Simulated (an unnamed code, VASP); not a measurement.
MnAl5: VASP beside the unnamed code

```xyz
12
Lattice="4.9446 0.0000 0.0000 0.0000 4.4966 0.0000 -0.8810 0.0000 8.3635" Properties=species:S:1:pos:R:3 pbc="T T T"
Mn   -0.2203    1.5452    2.0909
Mn   -0.6608    2.9514    6.2726
Al    3.1808    0.7421    5.5052
Al    3.6213    3.7546    1.3235
Al    2.2520    1.3712    2.0909
Al    1.8115    3.1255    6.2726
Al    0.6680    1.5253    4.4379
Al    1.1086    2.9713    0.2562
Al    0.8828    3.7546    2.8582
Al    0.4422    0.7421    7.0400
Al    3.3955    2.9713    3.9256
Al    2.9550    1.5253    8.1073
```

Change from the starting cell: the structure that the rattled cell fell into.

Alike in both runs: task single point; functional PBE; k mesh 4 × 4 × 2; occupations gaussian, width 0.1 eV; no spin polarisation.

```csv
,VASP,unnamed code
version,VASP 6.6.1,unnamed code
potentials or method,"VASP PAW PBE potentials, release 64 (Mn_pv, Al), cutoff 520 eV","scalar-relativistic, plane waves, PAW"
valence electrons in the cell,56,60
```

|  | VASP | unnamed code | unnamed code less VASP |
| --- | --- | --- | --- |
| gap on the k mesh at the Fermi level (eV) | none | none | - |
| pressure (GPa) | 0.1 | 0.1 | +0.03 |
| traceless stress, the component that is largest in VASP (GPa) | -0.75 | -0.76 | -0.014 |
| rms of the force components (eV/Å) | 0.019 | 0.018 | -0.0010 |

Atom by atom the forces differ by 0.002 eV/Å (rms over components). A gap of «none» marks a metal or a gap that the smearing closes. VASP's potentials hold 56 valence electrons a cell and the unnamed code's 60, so a difference there can come from the potentials and not from the codes.

The k mesh is coarse, so the values compare programs but aren't converged.

Run times:

- unnamed code: 8.7 s of wall time on 1 thread of an Intel Xeon at 2.7 GHz, started by `dft run input.yaml --threads 1 --pin off --max-ram 2560MiB --backend cpu --events-out ev --progress --plain --runs-dir out`.

Each time is that of a single run on a shared host, so it is rough. A time includes anything else that the run computed. The unnamed code was a development build.
